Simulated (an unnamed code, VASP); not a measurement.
CaAl4O in VASP and in the unnamed code

```
Ca Al O
1.0
     2.62043   -4.40716    0.00000
     2.62043    4.40716    0.00000
     0.00000    0.00000    4.21360
Ca Al O
1 4 1
Cartesian
  0.0000 0.0000 0.0000
  2.6204 -1.4851 0.0000
  2.6204 1.4851 0.0000
  1.3102 -2.2036 2.1068
  1.3102 2.2036 2.1068
  2.6204 0.0000 2.1068
```

Change from the starting cell: species swapped into the HoAlNi4 type (Cmmm, No. 65).

Alike in both runs: task single point; functional PBE; k mesh 4 × 4 × 4; occupations gaussian, width 0.1 eV; collinear spin.

```csv
,VASP,unnamed code
version,VASP 6.6.1,unnamed code
potentials or method,"VASP PAW PBE potentials, release 64 (Ca_sv, Al, O)","scalar-relativistic, plane waves, PAW"
plane-wave cutoff (eV),520,420
valence electrons in the cell,28,28
```

VASP gave:

| Property | Result |
| --- | --- |
| gap on the k mesh at the Fermi level (eV) | none |
| pressure (GPa) | 10.2 |
| traceless stress, the component that is largest in VASP (GPa) | -9.11 |
| rms of the force components (eV/Å) | 0.291 |
| net moment per atom (μB) | 0.00 |

Which values does the unnamed code return?

gap on the k mesh at the Fermi level (eV): none; pressure (GPa): 10.2; traceless stress, the component that is largest in VASP (GPa): -9.15; rms of the force components (eV/Å): 0.290; net moment per atom (μB): 0.00.

Atom by atom the forces differ by 0.001 eV/Å (rms over components). A gap of «none» marks a metal or a gap that the smearing closes. The functional is the same, so the differences come from potentials, cutoffs and numerics. The unnamed code's warnings: seeded moment not kept.

The k mesh is coarse, so the values compare programs but aren't converged.

How long it took:

|  | VASP | unnamed code |
| --- | --- | --- |
| wall time | not given | 23 s |
| run on | 1 core | 1 thread |
| processor | Intel Xeon Platinum 8488C (Sapphire Rapids) | Intel Xeon at 2.5 GHz (Skylake/Cascade Lake) |
| launch command | `mpirun -np 1 vasp_std > vasp.out` | `dft run input.yaml --threads 1 --pin off --max-ram 2560MiB --backend cpu --events-out ev --progress --plain --runs-dir out` |

Each run was timed once on a host shared with other jobs, which can slow it. A time includes anything else that the run computed. The unnamed code was a development build. These times show the scale of the cost.
